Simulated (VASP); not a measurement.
# PdI (zincblende type) (F-43m) in VASP: single point with PBEsol

Aim: the single point of PdI (zincblende type) with PBEsol.

All numbers are computed with VASP 6.6.1; they aren't measurements. Logs are shortened: lines on timing, memory, paths and dates and some standing lists are left out, and cuts for length are marked.

**1. The cell of the first run**

Symmetry: F-43m, No. 216, cubic system. The conventional cell has a = 5.865 Å, b = 5.865 Å, c = 5.865 Å, α = 90.00°, β = 90.00°, γ = 90.00°. Within 3.4 Å of Pd (site symmetry -43m) lie 4 I at 2.54 Å. Within 3.4 Å of I (site symmetry -43m) lie 4 Pd at 2.54 Å.

**2. Single point, PBEsol (25.22 Å³/atom)**

File POSCAR:

```
PdI
1.0
    0.0000000000      2.9327423187      2.9327423187
    2.9327423187      0.0000000000      2.9327423187
    2.9327423187      2.9327423187      0.0000000000
Pd I
1 1
Direct
    0.0000000000      0.0000000000      0.0000000000
    0.2500000000      0.2500000000      0.2500000000
```

File INCAR.step1:

```
SYSTEM = PdI
PREC     = Accurate       ! precision mode
ENCUT    = 400            ! plane-wave cutoff, eV
EDIFF    = 1E-6           ! SCF threshold, eV
ISMEAR   = -1             ! smearing method
SIGMA    = 0.1            ! smearing width, eV
LREAL    = .FALSE.        ! projectors in reciprocal space
LASPH    = .TRUE.         ! aspherical terms in the spheres
NELM     = 120            ! most SCF steps
ALGO     = Normal         ! electronic algorithm
ISIF     = 2              ! what is computed and relaxed
LWAVE    = .FALSE.        ! write WAVECAR
LCHARG   = .TRUE.         ! write CHGCAR
LMAXMIX  = 4              ! l up to which the mixer works
GGA      = PS             ! functional
NBANDS   = 16             ! bands
GGA_COMPAT= .FALSE.      
NEDOS    = 2001           ! points of the DOS
LORBIT   = 11             ! projections on sites
```

File KPOINTS.step1:

```
Automatic mesh
0
G
  12 12 12
  0 0 0
```

File INCAR.step2:

```
SYSTEM = PdI
PREC     = Accurate       ! precision mode
ENCUT    = 400            ! plane-wave cutoff, eV
EDIFF    = 1E-6           ! SCF threshold, eV
ISMEAR   = -5             ! smearing method
SIGMA    = 0.1            ! smearing width, eV
LREAL    = .FALSE.        ! projectors in reciprocal space
LASPH    = .TRUE.         ! aspherical terms in the spheres
NELM     = 120            ! most SCF steps
ALGO     = Normal         ! electronic algorithm
ISIF     = 2              ! what is computed and relaxed
LWAVE    = .FALSE.        ! write WAVECAR
LCHARG   = .FALSE.        ! write CHGCAR
LMAXMIX  = 4              ! l up to which the mixer works
GGA      = PS             ! functional
LORBIT   = 10             ! projections on sites
NEDOS    = 1001           ! points of the DOS
ICHARG   = 11             ! starting density
GGA_COMPAT= .FALSE.
```

File KPOINTS.step2:

```
Automatic mesh
0
G
  18 18 18
  0 0 0
```

Potentials or basis: VASP PAW PBE potentials, release 64 (Pd, I).

Run with:

```
$ cat potpaw_PBE.64/Pd/POTCAR potpaw_PBE.64/I/POTCAR > POTCAR
$ cp INCAR.step1 INCAR
$ cp KPOINTS.step1 KPOINTS
$ mpirun -np 1 vasp_std > vasp.out
$ cp INCAR.step2 INCAR
$ cp KPOINTS.step2 KPOINTS
$ mpirun -np 1 vasp_std > vasp.out
```

OUTCAR:

```text
SYSTEM = PdI
   PREC = Accurate
   ENCUT = 400
   EDIFF = 1E-6
   ISMEAR = -5
   LREAL = .FALSE.
   LASPH = .TRUE.
   NELM = 120
   ISIF = 2
   GGA = PS
   LORBIT = 10
   ICHARG = 11

 ion  position               nearest neighbor table
   1  0.000  0.000  0.000-   2 2.54   2 2.54   2 2.54   2 2.54
   2  0.250  0.250  0.250-   1 2.54   1 2.54   1 2.54   1 2.54

  LATTYP: Found a face centered cubic cell.
 ALAT       =     5.8654846374

  Lattice vectors:

 A1 = (   0.0000000000,   2.9327423187,   2.9327423187)
 A2 = (   2.9327423187,   0.0000000000,   2.9327423187)
 A3 = (   2.9327423187,   2.9327423187,   0.0000000000)

Analysis of symmetry for initial positions (statically):
=====================================================================
 Subroutine PRICEL returns:
 Original cell was already a primitive cell.

 Routine SETGRP: Setting up the symmetry group for a
 face centered cubic supercell.

 Subroutine GETGRP returns: Found 24 space group operations
 (whereof 24 operations were pure point group operations)
 out of a pool of 48 trial point group operations.

The static configuration has the point symmetry T_d .

Analysis of symmetry for dynamics (positions and initial velocities):
=====================================================================
 Subroutine PRICEL returns:
 Original cell was already a primitive cell.

 Routine SETGRP: Setting up the symmetry group for a
 face centered cubic supercell.

 Subroutine GETGRP returns: Found 24 space group operations
 (whereof 24 operations were pure point group operations)
 out of a pool of 48 trial point group operations.

The dynamic configuration has the point symmetry T_d .

 Subroutine INISYM returns: Found 24 space group operations
 (whereof 24 operations are pure point group operations),
 and found     1 'primitive' translations

----------------------------------------------------------------------------------------

                                     Primitive cell

  volume of cell :      50.4489

  direct lattice vectors                    reciprocal lattice vectors
     0.000000000  2.932742319  2.932742319    -0.170488896  0.170488896  0.170488896
     2.932742319  0.000000000  2.932742319     0.170488896 -0.170488896  0.170488896
     2.932742319  2.932742319  0.000000000     0.170488896  0.170488896 -0.170488896

  length of vectors
     4.147523962  4.147523962  4.147523962     0.295295430  0.295295430  0.295295430

  position of ions in fractional coordinates (direct lattice)
     0.000000000  0.000000000  0.000000000
     0.250000000  0.250000000  0.250000000

  ion indices of the primitive-cell ions
   primitive index   ion index
                 1           1
                 2           2

----------------------------------------------------------------------------------------

 KPOINTS: Automatic mesh

Automatic generation of k-mesh.
 Grid dimensions read from file:
 generate k-points for:   18   18   18

 Generating k-lattice:

  Cartesian coordinates                     Fractional coordinates (reciprocal lattice)
    -0.009471605  0.009471605  0.009471605     0.055555556  0.000000000  0.000000000
     0.009471605 -0.009471605  0.009471605     0.000000000  0.055555556  0.000000000
     0.009471605  0.009471605 -0.009471605     0.000000000  0.000000000  0.055555556

  Length of vectors
     0.016405302  0.016405302  0.016405302

  Shift w.r.t. Gamma in fractional coordinates (k-lattice)
     0.000000000  0.000000000  0.000000000

 TETIRR: Found    806 inequivalent tetrahedra from    34992

 Subroutine IBZKPT returns following result:
 ===========================================

 Found    195 irreducible k-points:

 Following reciprocal coordinates:
            Coordinates               Weight
  0.000000  0.000000  0.000000      1.000000
  0.055556  0.000000  0.000000      8.000000
  0.111111  0.000000  0.000000      8.000000
  0.166667  0.000000  0.000000      8.000000
  0.222222  0.000000  0.000000      8.000000
  0.277778  0.000000  0.000000      8.000000
[... 16 lines left out ...]
 -0.277778  0.055556  0.000000     24.000000
 -0.222222  0.055556  0.000000     24.000000
 [... further k-points ...]
   k-points           NKPTS =    195   k-points in BZ     NKDIM =    195   number of bands    NBANDS=     12
   number of dos      NEDOS =   1001   number of ions     NIONS =      2
   total plane-waves  NPLWV =  21952
   dimension x,y,z NGX =    28 NGY =   28 NGZ =   28
   dimension x,y,z NGXF=    56 NGYF=   56 NGZF=   56
   ions per type =               1   1
   NGX,Y,Z   is equivalent  to a cutoff of  11.22, 11.22, 11.22 a.u.
   NGXF,Y,Z  is equivalent  to a cutoff of  22.45, 22.45, 22.45 a.u.
 SYSTEM =  PdI
   PREC   = accura    normal or accurate (medium, high low for compatibility)
   ISTART =      0    job   : 0-new  1-cont  2-samecut
   ICHARG =     11    charge: 1-file 2-atom 10-const
   ISPIN  =      1    spin polarized calculation?
   LNONCOLLINEAR =      F non collinear calculations
   LSORBIT =      F    spin-orbit coupling
   LASPH  =      T    aspherical Exc in radial PAW
   ENCUT  =  400.0 eV  29.40 Ry    5.42 a.u.   6.76  6.76  6.76*2*pi/ulx,y,z
   NELM   =    120;   NELMIN=  2; NELMDL=  0     # of ELM steps
   EDIFF  = 0.1E-05   stopping-criterion for ELM
   LREAL  =      F    real-space projection
   EDIFFG = 0.1E-04   stopping-criterion for IOM
   NSW    =      0    number of steps for IOM
   IBRION =     -1    ionic relax: 0-MD 1-quasi-New 2-CG
   NFREE  =      0    steps in history (QN), initial steepest desc. (CG)
   ISIF   =      2    stress and relaxation
   ISYM   =      2    0-nonsym 1-usesym 2-fastsym
   POTIM  = 0.5000    time-step for ionic-motion
   TEBEG  =    0.0;   TEEND  =   0.0 temperature during run
   PSTRESS=    0.0 pullay stress
   NELECT =      17.0000    total number of electrons
   NUPDOWN=      -1.0000    fix difference up-down
   EMIN   =  10.00;   EMAX   =-10.00  energy-range for DOS
   EFERMI =   0.00;   METHOD = LEGACY
   ISMEAR =    -5;   SIGMA  =   0.10  broadening in eV -4-tet -1-fermi 0-gaus
   EFERMI_NEDOS =   21; number of points for ismear=-14 and -15
   IALGO  =     38    algorithm
   IMIX   =      4    mixing-type and parameters
     AMIX     =   0.40;   BMIX     =  1.00
     AMIX_MAG =   1.60;   BMIX_MAG =  1.00
  volume/ion in A,a.u.               =      25.22       170.22
  Fermi-wavevector in a.u.,A,eV,Ry     =   1.139219  2.152812 17.657913  1.297820
  Thomas-Fermi vector in A             =   2.275923
   LORBIT       =     10    0 simple, 1 ext, 2 COOP (PROOUT), +10 PAW based schemes
   GGA     = PS    functional components
   LHFCALC =     F    Hartree Fock is set to
   AEXX    =    0.0000 exact exchange contribution
   IVDW    =     0    specifies the selected vdW correction
   LEPSILON=     F    determine dielectric tensor
   LRPA    =     F    only Hartree local field effects (RPA)
 non-spin polarized calculation
 Fermi weights with tetrahedron method with Bloechl corrections
  energy-cutoff  :      400.00
  volume of cell :       50.45
 maximum number of plane-waves:       941

 number of electron      17.0000004 magnetization

 Free energy of the ion-electron system (eV)
  ---------------------------------------------------
  ext. energy  EPLUGINS =         0.00000000
  ---------------------------------------------------
  free energy    TOTEN  =        -7.49068929 eV

  energy without entropy =       -7.49068929  energy(sigma->0) =       -7.49068929

 E-fermi :   6.6748     XC(G=0): -10.1921

 val. band max:        6.7184438472   @ k =  -0.1111   0.1111   0.0000
 cond. band min:       6.6800402733   @ k =   0.2222   0.2222   0.0000
 fundamental gap:     -0.0384035739
 Fermi energy:         6.6748280900

 k-point     1 :       0.0000    0.0000    0.0000
  band No.  band energies     occupation
      1      -8.0531      2.00000
      2       1.3988      2.00000
      3       1.3988      2.00000
      4       1.3988      2.00000
      5       3.9936      2.00000
      6       3.9936      2.00000
      7       8.1100      0.00000
      8       8.1100      0.00000
      9       8.1100      0.00000
     10       8.5592      0.00000
     11      12.4829      0.00000
     12      12.4829      0.00000

 k-point     2 :       0.0556    0.0000    0.0000
  band No.  band energies     occupation
      1      -8.0363      2.00000
      2       1.3707      2.00000
      3       1.4078      2.00000
      4       1.4078      2.00000
      5       3.9895      2.00000
      6       3.9895      2.00000
      7       7.7817      0.00000
      8       8.0662      0.00000
      9       8.0662      0.00000
     10       8.8401      0.00000
     11      12.4385      0.00000
     12      12.5401      0.00000

 k-point     3 :       0.1111    0.0000    0.0000
  band No.  band energies     occupation
      1      -7.9873      2.00000
      2       1.2921      2.00000
      3       1.4335      2.00000
      4       1.4335      2.00000
      5       3.9786      2.00000
      6       3.9786      2.00000
      7       7.2476     -0.00166
      8       7.9423      0.00000
      9       7.9423      0.00000
     10       9.2304      0.00000
     11      12.3693      0.00000
     12      12.6945      0.00000
[... 286 lines left out ...]
 k-point    23 :      -0.2778    0.0556    0.0000
  band No.  band energies     occupation
      1      -7.6618      2.00000
      2       0.8877      2.00000
      3       1.5741      2.00000
      4       1.5836      2.00000
      5       3.9337      2.00000
      6       4.0220      2.00000
      7       5.2991      2.00000
      8       6.9318     -0.11283
      9       7.3336      0.00000
     10      10.0981      0.00000
     11      13.1974      0.00000
     12      13.2128      0.00000

 k-point    24 :      -0.2222    0.0556    0.0000
  band No.  band energies     occupation
      1      -7.7673      2.00000
      2       1.0006      2.00000
      3       1.5352      2.00000
      4       1.5378      2.00000
      5       3.9218      2.00000
      6       4.0041      2.00000
      7       5.8529      2.00000
      8       7.1455     -0.02856
      9       7.5778      0.00000
     10      10.0196      0.00000
     11      12.6893      0.00000
     12      13.0881      0.00000

 [... further k-points ...]
[... 5 lines left out ...]
  --------------------------------------------------------------------------------------
  -------------------------------------------------------------------------------------
  Total        2.5433701      2.5433701      2.5433701      0.0000000     -0.0000000      0.0000000
  in kB       80.7734109     80.7734109     80.7734109      0.0000000     -0.0000000      0.0000000
  external PRESSURE =      80.7734109 kB  Pullay stress =       0.0000000 kB

 VOLUME and BASIS-vectors are now :
 -----------------------------------------------------------------------------
  energy-cutoff  :      400.00
  volume of cell :       50.45
      direct lattice vectors                 reciprocal lattice vectors
     0.000000000  2.932742319  2.932742319    -0.170488896  0.170488896  0.170488896
     2.932742319  0.000000000  2.932742319     0.170488896 -0.170488896  0.170488896
     2.932742319  2.932742319  0.000000000     0.170488896  0.170488896 -0.170488896

 POSITION                                       TOTAL-FORCE (eV/Angst)
 -----------------------------------------------------------------------------------
      0.00000      0.00000      0.00000        -0.000000      0.000000     -0.000000
      1.46637      1.46637      1.46637         0.000000     -0.000000      0.000000
 -----------------------------------------------------------------------------------
    total drift:                                0.000000      0.000000      0.000001

  FREE ENERGIE OF THE ION-ELECTRON SYSTEM (eV)
  ---------------------------------------------------
  free  energy   TOTEN  =        -7.4906892870 eV

  energy  without entropy=       -7.4906892870  energy(sigma->0) =       -7.49068929

 total charge

# of ion       s       p       d       tot
------------------------------------------
    1        0.448   0.517   8.718   9.683
    2        1.499   2.680   0.131   4.310
--------------------------------------------------
tot          1.947   3.197   8.849  13.993
```

Wall time 58 s (1 thread of Intel Xeon 8481C, shared host); peak memory 0.23 GiB.

Results:

```
Valence electrons inside the program's atomic spheres : Pd 9.68; I 4.31
```

Caveat: the PAW data sets were made with another functional, which shifts forces and pressure a little; spin-orbit coupling is left out, which moves the levels of the heavy elements; an odd number of electrons without spin polarisation forces a metal; a magnetic or distorted state may lie lower.
